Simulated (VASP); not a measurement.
# Ge17H12 in VASP: single point with PBEsol

Aim: the single point of Ge17H12 with PBEsol.

Program: VASP 6.6.1. These are calculated values, not measurements. Logs are shortened: lines on timing, memory, paths and dates and some standing lists are left out, and cuts for length are marked.

## 1. The cell of the first run

The cell holds a wire or tube with vacuum around it, 29 atoms: a = 23.000 Å, b = 23.000 Å, c = 4.013 Å, α = 90.00°, β = 90.00°, γ = 90.00°.

## 2. Single point, PBEsol

File INCAR:

```
SYSTEM = Ge17H12
  PREC = Accurate
  ENCUT = 520
  EDIFF = 1E-6
  ISMEAR = -1
  SIGMA = 0.05
  LREAL = Auto
  LASPH = .True.
  NELM = 80
  ALGO = Normal
  ISIF = 2
  LWAVE = .False.
  LCHARG = .True.
  GGA = PS
  LVHAR = .True.
  NBANDS = 145
  KPAR = 2
```

File KPOINTS:

```
regular mesh
0
Gamma
  1 1 8
  0 0 0
```

File POSCAR:

```
Ge17H12
1.0
   16.2634560000    -16.2634560000      0.0000000000
    0.0000000000      0.0000000000     23.0000000000
   -2.8377960000     -2.8377960000      0.0000000000
Ge H
17 12
Direct
    0.3275450000      0.5007360000      0.9992450000
    0.6723340000      0.5010670000      0.9999490000
    0.5002290000      0.3162320000      0.5003930000
    0.4999030000      0.5615830000      0.4997890000
    0.5002190000      0.2565750000      0.0004480000
    0.4998130000      0.5002330000      0.9998580000
    0.4998350000      0.7444730000      0.0018610000
    0.3275740000      0.5606070000      0.4991670000
    0.6723240000      0.5609620000      0.5000250000
    0.5856200000      0.3785260000      0.4995580000
    0.5866030000      0.6228670000      0.5011800000
    0.5865790000      0.4390350000      0.9995970000
    0.5857070000      0.6833740000      0.0012800000
    0.4146340000      0.3782690000      0.4997030000
    0.4131400000      0.6227960000      0.4977520000
    0.4132630000      0.4387260000      0.9997150000
    0.4140140000      0.6832890000      0.9975670000
    0.2725480000      0.4616770000      0.9984650000
    0.7272730000      0.4619210000      0.0009380000
    0.4459400000      0.2170020000      0.9999620000
    0.5542590000      0.2166980000      0.0002170000
    0.5001690000      0.7855020000      0.7000360000
    0.4993900000      0.7843270000      0.3086370000
    0.2727660000      0.5999460000      0.4993810000
    0.7271850000      0.6002190000      0.5002820000
    0.6409990000      0.3399330000      0.4999880000
    0.6411480000      0.7218050000      0.0005640000
    0.3595120000      0.3392990000      0.5000070000
    0.3584230000      0.7215160000      0.9988050000
```

Potentials or basis: VASP PAW PBE potentials, release 64 (Ge_d, H).

Launch:

```sh
cat potpaw_PBE.64/Ge_d/POTCAR potpaw_PBE.64/H/POTCAR > POTCAR
mpirun -np 8 vasp_std > vasp.out
```

OUTCAR:

```text
SYSTEM = Ge17H12
   PREC = Accurate
   ENCUT = 520
   EDIFF = 1E-6
   ISMEAR = -1
   LREAL = Auto
   LASPH = .True.
   NELM = 80
   ISIF = 2
   GGA = PS

 ion  position               nearest neighbor table
   1  0.328  0.501  0.999-  18 1.55  16 2.43   8 2.43   8 2.43
   2  0.672  0.501  1.000-  19 1.55   9 2.43   9 2.43  12 2.43
   3  0.500  0.316  0.500-   5 2.43  10 2.43   5 2.43  14 2.43
   4  0.500  0.562  0.500-  11 2.44  15 2.44   6 2.45   6 2.45
   5  0.500  0.257  0.000-  21 1.54  20 1.54   3 2.43   3 2.43
   6  0.500  0.500  1.000-  12 2.44  16 2.44   4 2.45   4 2.45
[... 9 lines left out ...]
  16  0.413  0.439  1.000-   1 2.43  14 2.44  14 2.44   6 2.44
  17  0.414  0.683  0.998-  29 1.55   7 2.42  15 2.44  15 2.44
  18  0.273  0.462  0.998-   1 1.55
  19  0.727  0.462  0.001-   2 1.55
  20  0.446  0.217  1.000-   5 1.54
  21  0.554  0.217  0.000-   5 1.54
  22  0.500  0.786  0.700-   7 1.54
  23  0.499  0.784  0.309-   7 1.53
  24  0.273  0.600  0.499-   8 1.55
  25  0.727  0.600  0.500-   9 1.55
  26  0.641  0.340  0.500-  10 1.55
  27  0.641  0.722  0.001-  13 1.55
  28  0.360  0.339  0.500-  14 1.55
  29  0.358  0.722  0.999-  17 1.55

  LATTYP: Found a simple tetragonal cell.
 ALAT       =    23.0000000463
 C/A-ratio  =     0.1744891123

  Lattice vectors:

 A1 = (  16.2634560000, -16.2634560000,   0.0000000000)
 A2 = (   0.0000000000,   0.0000000000,  23.0000000000)
 A3 = (  -2.8377960000,  -2.8377960000,   0.0000000000)

Analysis of symmetry for initial positions (statically):
=====================================================================
 Subroutine PRICEL returns:
 Original cell was already a primitive cell.

 Routine SETGRP: Setting up the symmetry group for a
 simple tetragonal supercell.

 Subroutine GETGRP returns: Found  1 space group operations
 (whereof  1 operations were pure point group operations)
 out of a pool of 16 trial point group operations.

The static configuration has the point symmetry C_1 .

Analysis of symmetry for dynamics (positions and initial velocities):
=====================================================================
 Subroutine PRICEL returns:
 Original cell was already a primitive cell.

 Routine SETGRP: Setting up the symmetry group for a
 simple tetragonal supercell.

 Subroutine GETGRP returns: Found  1 space group operations
[... 138 lines left out ...]
   LREAL  =      T    real-space projection
   EDIFFG = 0.1E-04   stopping-criterion for IOM
   NSW    =      0    number of steps for IOM
   IBRION =     -1    ionic relax: 0-MD 1-quasi-New 2-CG
   NFREE  =      0    steps in history (QN), initial steepest desc. (CG)
   ISIF   =      2    stress and relaxation
   ISYM   =      2    0-nonsym 1-usesym 2-fastsym
   POTIM  = 0.5000    time-step for ionic-motion
   TEBEG  =    0.0;   TEEND  =   0.0 temperature during run
   PSTRESS=    0.0 pullay stress
   NELECT =     250.0000    total number of electrons
   NUPDOWN=      -1.0000    fix difference up-down
   EMIN   =  10.00;   EMAX   =-10.00  energy-range for DOS
   EFERMI =   0.00;   METHOD = LEGACY
   ISMEAR =    -1;   SIGMA  =   0.05  broadening in eV -4-tet -1-fermi 0-gaus
   EFERMI_NEDOS =   21; number of points for ismear=-14 and -15
   IALGO  =     38    algorithm
   IMIX   =      4    mixing-type and parameters
     AMIX     =   0.40;   BMIX     =  1.00
     AMIX_MAG =   1.60;   BMIX_MAG =  1.00
  volume/ion in A,a.u.               =      73.21       494.03
  Fermi-wavevector in a.u.,A,eV,Ry     =   0.802425  1.516363  8.760590  0.643885
  Thomas-Fermi vector in A             =   1.910100
   LORBIT       =      0    0 simple, 1 ext, 2 COOP (PROOUT), +10 PAW based schemes
   GGA     = PS    functional components
   LHFCALC =     F    Hartree Fock is set to
   AEXX    =    0.0000 exact exchange contribution
   IVDW    =     0    specifies the selected vdW correction
   LEPSILON=     F    determine dielectric tensor
   LRPA    =     F    only Hartree local field effects (RPA)
 non-spin polarized calculation
  energy-cutoff  :      520.00
  volume of cell :     2123.01
 maximum number of plane-waves:     57283
 NGX is ok and might be reduce to   180

 number of electron     249.9999869 magnetization

 Free energy of the ion-electron system (eV)
  ---------------------------------------------------
  ext. energy  EPLUGINS =         0.00000000
  ---------------------------------------------------
  free energy    TOTEN  =      -120.12926260 eV

  energy without entropy =     -120.12926241  energy(sigma->0) =     -120.12926250

 E-fermi :  -2.2296     XC(G=0):  -2.5818

 val. band max:       -2.9577179794   @ k =   0.0000   0.0000   0.0000
 cond. band min:      -1.4899929973   @ k =   0.0000   0.0000   0.0000
 fundamental gap:      1.4677249821
 Fermi energy:        -2.2295701618

 k-point     1 :       0.0000    0.0000    0.0000
  band No.  band energies     occupation
      1     -27.1897      2.00000
      2     -27.1880      2.00000
      3     -27.1862      2.00000
      4     -27.1763      2.00000
      5     -27.1721      2.00000
      6     -27.1684      2.00000
[... 689 lines left out ...]
    136       0.9103      0.00000
    137       0.9224      0.00000
 [bands above 137 left out]

------------------------ aborting loop because EDIFF is reached ----------------------------------------

  FORCE on cell =-STRESS in cart. coord.  units (eV):
  Direction    XX          YY          ZZ          XY          YZ          ZX
  --------------------------------------------------------------------------------------
  -------------------------------------------------------------------------------------
  Total        0.3228371      0.2953952     -0.2587651      0.7812572     -0.0044541     -0.0353734
  in kB        0.2436364      0.2229268     -0.1952830      0.5895936     -0.0033614     -0.0266954
  external PRESSURE =       0.0904267 kB  Pullay stress =       0.0000000 kB

 VOLUME and BASIS-vectors are now :
 -----------------------------------------------------------------------------
  energy-cutoff  :      520.00
  volume of cell :     2123.01
      direct lattice vectors                 reciprocal lattice vectors
    16.263456000-16.263456000  0.000000000     0.030743773 -0.030743773  0.000000000
     0.000000000  0.000000000 23.000000000     0.000000000  0.000000000  0.043478261
    -2.837796000 -2.837796000  0.000000000    -0.176193074 -0.176193074  0.000000000

 POSITION                                       TOTAL-FORCE (eV/Angst)
 -----------------------------------------------------------------------------------
      2.49136     -8.16267     11.51693        -0.017541      0.020995      0.001896
      8.09682    -13.77213     11.52454         0.009831     -0.016155      0.001527
      6.71544     -9.55547      7.27334         0.005262     -0.001963     -0.013817
      6.71185     -9.54845     12.91641        -0.005706      0.004127      0.002005
      8.13402     -8.13656      5.90122        -0.004741      0.008224     -0.045641
      5.29129    -10.96608     11.50536         0.007995     -0.004986      0.001433
[... 21 lines left out ...]
      4.42799     -7.26583      7.80388         0.016564     -0.015610      0.012922
      2.99479     -8.66360     16.59487         0.021050     -0.018039     -0.005838
 -----------------------------------------------------------------------------------
    total drift:                                0.001486      0.001570     -0.004062

  FREE ENERGIE OF THE ION-ELECTRON SYSTEM (eV)
  ---------------------------------------------------
  free  energy   TOTEN  =      -120.1292625964 eV

  energy  without entropy=     -120.1292624082  energy(sigma->0) =     -120.12926250
```

stdout:

```text
POSCAR found type information on POSCAR GeH
 POSCAR found :  2 types and      29 ions
 scaLAPACK will be used
 -----------------------------------------------------------------------------
|                                                                             |
|           W    W    AA    RRRRR   N    N  II  N    N   GGGG   !!!           |
[... 38 lines left out ...]
|     I found NBANDS = 145. Now, NBANDS = 148.                                |
|                                                                             |
 -----------------------------------------------------------------------------

 POSCAR, INCAR and KPOINTS ok, starting setup
 FFT: planning ... GRIDC
 FFT: planning ... GRID_SOFT
 FFT: planning ... GRID
 WAVECAR not read
 entering main loop
```

Wall time 31 min (8 MPI ranks of Intel Xeon Platinum 8375C at 2.90GHz (Ice Lake), shared host); peak memory 0.73 GiB.

Results:

- Free energy: -120.1293 eV
- Largest force: 0.047 eV/Å
- Band gap on the k mesh: 1.47 eV

Forces on the atoms (eV/Å):
```
Ge  -0.018  0.021  0.002
Ge   0.010 -0.016  0.002
Ge   0.005 -0.002 -0.014
Ge  -0.006  0.004  0.002
Ge  -0.005  0.008 -0.046
Ge   0.008 -0.005  0.001
Ge  -0.001  0.005  0.029
Ge  -0.015  0.015  0.014
Ge   0.018 -0.021 -0.004
Ge  -0.003 -0.004  0.004
Ge   0.013 -0.008 -0.001
Ge   0.017 -0.015  0.003
Ge  -0.003  0.007  0.003
Ge  -0.006  0.001 -0.009
Ge  -0.007  0.005 -0.012
Ge  -0.007  0.009  0.010
Ge  -0.004  0.000  0.003
H    0.013 -0.016  0.007
H   -0.013  0.017  0.008
H    0.011 -0.013  0.013
H   -0.009  0.009  0.014
H   -0.006 -0.005 -0.006
H    0.002  0.000 -0.008
H    0.010 -0.009 -0.014
H   -0.011  0.013 -0.007
H   -0.016  0.018  0.009
H   -0.017  0.015 -0.009
H    0.017 -0.016  0.013
H    0.021 -0.018 -0.006
```

Levels at points of the mesh, in eV from the valence-band top:
| k point | band 122 | band 123 | band 124 | band 125 | band 126 | band 127 | band 128 | band 129 |
| --- | --- | --- | --- | --- | --- | --- | --- | --- |
| (0.00, 0.00, 0.00) | -0.82 | -0.76 | -0.43 | 0.00 | 1.47 | 1.56 | 1.58 | 1.78 |
| (0.00, 0.00, 0.50) | -1.76 | -1.64 | -1.61 | -1.61 | 2.03 | 2.23 | 2.29 | 2.30 |

Caveat: the PAW data sets were made with another functional, which shifts forces and pressure a little.
